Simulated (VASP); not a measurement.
# BaTiO3 (Pm-3m) in VASP: single point with LDA

Aim: the single point of BaTiO3 with LDA.

Program: VASP 6.6.1. These are calculated values, not measurements. Logs are shortened: lines on timing, memory, paths and dates and some standing lists are left out, and cuts for length are marked.

### Step 1. The cell of the first run

Symmetry: Pm-3m, No. 221, cubic system. The conventional cell has a = 3.990 Å, b = 3.990 Å, c = 3.990 Å, α = 90.00°, β = 90.00°, γ = 90.00°. Ba (site symmetry m-3m) has 12 O at 2.82 Å and 8 Ti at 3.46 Å within 3.7 Å. Within 2.6 Å of Ti (site symmetry m-3m) lie 6 O at 2.00 Å. Within 2.6 Å of O (site symmetry 4/mmm) lie 2 Ti at 2.00 Å.

### Step 2. Single point, LDA

INCAR

```
SYSTEM = BaTiO3
  PREC = Accurate
  ENCUT = 1340
  EDIFF = 1E-6
  ISMEAR = 0
  SIGMA = 0.1
  LREAL = .False.
  LASPH = .True.
  NELM = 120
  ALGO = Normal
  ISIF = 2
  LWAVE = .False.
  LCHARG = .True.
  LELF = .True.
  LVHAR = .True.
  NBANDS = 28
  GGA_COMPAT = .False.
```

KPOINTS

```
regular mesh
0
Gamma
  4 4 4
  0 0 0
```

POSCAR

```
BaTiO3
1.0
    3.9900000000      0.0000000000      0.0000000000
    0.0000000000      3.9900000000      0.0000000000
    0.0000000000      0.0000000000      3.9900000000
Ba Ti O
1 1 3
Direct
    0.0000000000      0.0000000000      0.0000000000
    0.5000000000      0.5000000000      0.5000000000
    0.5000000000      0.5000000000      0.0000000000
    0.0000000000      0.5000000000      0.5000000000
    0.5000000000      0.0000000000      0.5000000000
```

Potentials or basis: VASP PAW LDA potentials, release 64 (Ba_sv, Ti_sv, O_h).

Command:

```
cat potpaw_LDA.64/Ba_sv/POTCAR potpaw_LDA.64/Ti_sv/POTCAR potpaw_LDA.64/O_h/POTCAR > POTCAR
mpirun -np 1 vasp_std > vasp.out
```

OUTCAR:

```text
SYSTEM = BaTiO3
   PREC = Accurate
   ENCUT = 1340
   EDIFF = 1E-6
   ISMEAR = 0
   LREAL = .False.
   LASPH = .True.
   NELM = 120
   ISIF = 2

 ion  position               nearest neighbor table
   1  0.000  0.000  0.000-   3 2.82   4 2.82   5 2.82   4 2.82   5 2.82   3 2.82   4 2.82   4 2.82
                             3 2.82   5 2.82   5 2.82   3 2.82   2 3.46   2 3.46   2 3.46   2 3.46
   2  0.500  0.500  0.500-   3 2.00   4 2.00   5 2.00   3 2.00   5 2.00   4 2.00   1 3.46   1 3.46
                             1 3.46   1 3.46   1 3.46   1 3.46   1 3.46   1 3.46
   3  0.500  0.500  0.000-   2 2.00   2 2.00   1 2.82   1 2.82   1 2.82   1 2.82
   4  0.000  0.500  0.500-   2 2.00   2 2.00   1 2.82   1 2.82   1 2.82   1 2.82
   5  0.500  0.000  0.500-   2 2.00   2 2.00   1 2.82   1 2.82   1 2.82   1 2.82

  LATTYP: Found a simple cubic cell.
 ALAT       =     3.9900000000

  Lattice vectors:

 A1 = (   3.9900000000,   0.0000000000,   0.0000000000)
 A2 = (   0.0000000000,   3.9900000000,   0.0000000000)
 A3 = (   0.0000000000,   0.0000000000,   3.9900000000)

Analysis of symmetry for initial positions (statically):
=====================================================================
 Subroutine PRICEL returns:
 Original cell was already a primitive cell.

 Routine SETGRP: Setting up the symmetry group for a
 simple cubic supercell.

 Subroutine GETGRP returns: Found 48 space group operations
 (whereof 48 operations were pure point group operations)
 out of a pool of 48 trial point group operations.

The static configuration has the point symmetry O_h .

Analysis of symmetry for dynamics (positions and initial velocities):
=====================================================================
 Subroutine PRICEL returns:
 Original cell was already a primitive cell.

 Routine SETGRP: Setting up the symmetry group for a
 simple cubic supercell.

 Subroutine GETGRP returns: Found 48 space group operations
 (whereof 48 operations were pure point group operations)
 out of a pool of 48 trial point group operations.

The dynamic configuration has the point symmetry O_h .

 Subroutine INISYM returns: Found 48 space group operations
 (whereof 48 operations are pure point group operations),
 and found     1 'primitive' translations

----------------------------------------------------------------------------------------

                                     Primitive cell
[... 82 lines left out ...]
   EDIFF  = 0.1E-05   stopping-criterion for ELM
   LREAL  =      F    real-space projection
   EDIFFG = 0.1E-04   stopping-criterion for IOM
   NSW    =      0    number of steps for IOM
   IBRION =     -1    ionic relax: 0-MD 1-quasi-New 2-CG
   NFREE  =      0    steps in history (QN), initial steepest desc. (CG)
   ISIF   =      2    stress and relaxation
   ISYM   =      2    0-nonsym 1-usesym 2-fastsym
   POTIM  = 0.5000    time-step for ionic-motion
   TEBEG  =    0.0;   TEEND  =   0.0 temperature during run
   PSTRESS=    0.0 pullay stress
   NELECT =      40.0000    total number of electrons
   NUPDOWN=      -1.0000    fix difference up-down
   EMIN   =  10.00;   EMAX   =-10.00  energy-range for DOS
   EFERMI =   0.00;   METHOD = LEGACY
   ISMEAR =     0;   SIGMA  =   0.10  broadening in eV -4-tet -1-fermi 0-gaus
   EFERMI_NEDOS =   21; number of points for ismear=-14 and -15
   IALGO  =     38    algorithm
   IMIX   =      4    mixing-type and parameters
     AMIX     =   0.40;   BMIX     =  1.00
     AMIX_MAG =   1.60;   BMIX_MAG =  1.00
  volume/ion in A,a.u.               =      12.70        85.73
  Fermi-wavevector in a.u.,A,eV,Ry     =   1.403208  2.651678 26.789757  1.968992
  Thomas-Fermi vector in A             =   2.525892
   LORBIT       =      0    0 simple, 1 ext, 2 COOP (PROOUT), +10 PAW based schemes
   GGA     = CA    functional components
   LHFCALC =     F    Hartree Fock is set to
   AEXX    =    0.0000 exact exchange contribution
   IVDW    =     0    specifies the selected vdW correction
   LEPSILON=     F    determine dielectric tensor
   LRPA    =     F    only Hartree local field effects (RPA)
 non-spin polarized calculation
 Gauss-broadening in eV      SIGMA  =   0.10
  energy-cutoff  :     1340.00
  volume of cell :       63.52
 maximum number of plane-waves:      7120
 NGX is ok and might be reduce to    48
   NGX = 23   NGY = 23   NGZ = 23

 number of electron      39.9999996 magnetization

 Free energy of the ion-electron system (eV)
  ---------------------------------------------------
  ext. energy  EPLUGINS =         0.00000000
  ---------------------------------------------------
  free energy    TOTEN  =       -44.13703553 eV

  energy without entropy =      -44.13703553  energy(sigma->0) =      -44.13703553

 E-fermi :   4.4311     XC(G=0): -11.7905

 val. band max:        3.9649127449   @ k =   0.5000   0.5000   0.5000
 cond. band min:       5.6269239593   @ k =   0.0000   0.0000   0.0000
 fundamental gap:      1.6620112144
 Fermi energy:         4.4311134323

 k-point     1 :       0.0000    0.0000    0.0000
  band No.  band energies     occupation
      1     -51.9025      2.00000
      2     -28.5209      2.00000
      3     -28.5209      2.00000
      4     -28.5209      2.00000
      5     -20.6704      2.00000
      6     -12.6333      2.00000
[... 299 lines left out ...]
     27      11.7556      0.00000
     28      11.7556      0.00000

------------------------ aborting loop because EDIFF is reached ----------------------------------------

  FORCE on cell =-STRESS in cart. coord.  units (eV):
  Direction    XX          YY          ZZ          XY          YZ          ZX
  --------------------------------------------------------------------------------------
  -------------------------------------------------------------------------------------
  Total       -2.1708819     -2.1708819     -2.1708819     -0.0000000     -0.0000000      0.0000000
  in kB      -54.7555438    -54.7555438    -54.7555438     -0.0000000     -0.0000000      0.0000000
  external PRESSURE =     -54.7555438 kB  Pullay stress =       0.0000000 kB

 VOLUME and BASIS-vectors are now :
 -----------------------------------------------------------------------------
  energy-cutoff  :     1340.00
  volume of cell :       63.52
      direct lattice vectors                 reciprocal lattice vectors
     3.990000000  0.000000000  0.000000000     0.250626566  0.000000000  0.000000000
     0.000000000  3.990000000  0.000000000     0.000000000  0.250626566  0.000000000
     0.000000000  0.000000000  3.990000000     0.000000000  0.000000000  0.250626566

 POSITION                                       TOTAL-FORCE (eV/Angst)
 -----------------------------------------------------------------------------------
      0.00000      0.00000      0.00000         0.000000      0.000000      0.000000
      1.99500      1.99500      1.99500         0.000000      0.000000      0.000000
      1.99500      1.99500      0.00000         0.000000      0.000000      0.000000
      0.00000      1.99500      1.99500         0.000000      0.000000      0.000000
      1.99500      0.00000      1.99500         0.000000      0.000000      0.000000
 -----------------------------------------------------------------------------------
    total drift:                                0.000000     -0.000000     -0.000000

  FREE ENERGIE OF THE ION-ELECTRON SYSTEM (eV)
  ---------------------------------------------------
  free  energy   TOTEN  =       -44.1370355319 eV

  energy  without entropy=      -44.1370355319  energy(sigma->0) =      -44.13703553
```

OSZICAR:

```text
N       E                     dE             d eps       ncg     rms          rms(c)
DAV:   1     0.658584524737E+03    0.65858E+03   -0.36013E+04   560   0.315E+03
DAV:   2     0.650367944207E+02   -0.59355E+03   -0.56661E+03   584   0.646E+02
DAV:   3    -0.472986772938E+02   -0.11234E+03   -0.10672E+03   828   0.210E+02
DAV:   4    -0.544801406514E+02   -0.71815E+01   -0.71529E+01   744   0.538E+01
DAV:   5    -0.547817033382E+02   -0.30156E+00   -0.30127E+00   876   0.987E+00    0.229E+01
DAV:   6    -0.444535762309E+02    0.10328E+02   -0.54874E+01   816   0.651E+01    0.100E+01
DAV:   7    -0.443322032643E+02    0.12137E+00   -0.96694E+00   736   0.220E+01    0.666E+00
DAV:   8    -0.441464994522E+02    0.18570E+00   -0.84135E-01   672   0.796E+00    0.310E+00
DAV:   9    -0.441635135035E+02   -0.17014E-01   -0.28868E-01   796   0.407E+00    0.142E+00
DAV:  10    -0.441386202080E+02    0.24893E-01   -0.13173E-01   640   0.385E+00    0.463E-01
DAV:  11    -0.441371058882E+02    0.15143E-02   -0.11563E-02   748   0.696E-01    0.902E-02
DAV:  12    -0.441374429618E+02   -0.33707E-03   -0.19728E-03   860   0.375E-01    0.171E-01
DAV:  13    -0.441370318717E+02    0.41109E-03   -0.12203E-03   732   0.349E-01    0.125E-02
DAV:  14    -0.441370351462E+02   -0.32745E-05   -0.41968E-05   712   0.440E-02    0.882E-03
DAV:  15    -0.441370355319E+02   -0.38565E-06   -0.25516E-06   628   0.127E-02
   1 F= -.44137036E+02 E0= -.44137036E+02  d E =-.981675E-12
```

stdout:

```text
POSCAR found type information on POSCAR BaTiO
 POSCAR found :  3 types and       5 ions
 scaLAPACK will be used
 LDA part: xc-table for (Slater(with rela. corr.)+CA(PZ))
 , standard interpolation
 POSCAR, INCAR and KPOINTS ok, starting setup
 FFT: planning ... GRIDC
 FFT: planning ... GRID_SOFT
 FFT: planning ... GRID
 WAVECAR not read
 entering main loop
```

Run time: 51 s. Hardware: 1 thread of Intel Xeon Platinum 8559C (Emerald Rapids), shared host; peak memory 0.31 GiB.

What came out:

- Free energy: -44.1370 eV
- Pressure: -5.5 GPa
- Band gap on the k mesh: 1.66 eV (least direct gap 1.79 eV)

Caveat: the cell stands under tension; spin-orbit coupling is left out, which moves the levels of the heavy elements. A k mesh can miss the band edges.
